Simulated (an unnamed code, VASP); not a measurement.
# YCu: VASP beside the unnamed code

The input INCAR:

```
SYSTEM = YCu
PREC = Accurate
ENCUT = 600
EDIFF = 1E-6
ISMEAR = 0
SIGMA = 0.15
LREAL = .FALSE.
LASPH = .TRUE.
NELM = 120
ALGO = Normal
ISIF = 2
LWAVE = .FALSE.
LCHARG = .FALSE.
GGA = CA
NBANDS = 18
GGA_COMPAT = .FALSE.
```

The input KPOINTS:

```
regular mesh
0
G
  14 14 14
  0 0 0
```

Contents of POSCAR:

```
YCu
1.0
    3.4581153900      0.0000000000      0.0000000000
    0.0000000000      3.4581153900      0.0000000000
    0.0000000000      0.0000000000      3.4581153900
Y Cu
1 1
Direct
    0.0000000000     -0.0289174850      0.0000000000
    0.5000000000      0.5000000000      0.5000000000
```

Input for the unnamed code:

```yaml
crystal:
  lattice:
    - [3.45811539, 0.0, 0.0]
    - [0.0, 3.45811539, 0.0]
    - [0.0, 0.0, 3.45811539]
  atoms:
    - { symbol: "Y", position: [0.0, -0.028917485, 0.0] }
    - { symbol: Cu, position: [0.5, 0.5, 0.5] }
basis:
  ecutwfc: 420
kpoints:
  mp_grid: { grid: [14, 14, 14] }
hamiltonian:
  xc: lda
scf:
  occupations: { method: gaussian, width: 0.15 }
output:
  forces: true
  stress: true
  eigenvalues: true
```

Alike in both runs: task single point; functional LDA; k mesh 14 × 14 × 14; occupations gaussian, width 0.15 eV; no spin polarisation.

|  | VASP | unnamed code |
| --- | --- | --- |
| version | VASP 6.6.1 | unnamed code |
| potentials or method | VASP PAW LDA potentials, release 64 (Y_sv, Cu) | scalar-relativistic, plane waves, PAW |
| plane-wave cutoff (eV) | 600 | 420 |
| valence electrons in the cell | 22 | 30 |

```csv
,VASP,unnamed code,unnamed code less VASP
gap on the k mesh at the Fermi level (eV),none,none,-
pressure (GPa),-4.6,-4.8,-0.22
rms of the force components (eV/Å),0.134,0.132,-0.0019
```

LDA's correlation is that of Perdew and Zunger in VASP and of Perdew and Wang (1992) in the unnamed code. Atom by atom the forces differ by 0.002 eV/Å (rms over components). A gap of «none» marks a metal or a gap that the smearing closes. VASP's potentials hold 22 valence electrons a cell and the unnamed code's 30, so a difference there can come from the potentials and not from the codes.
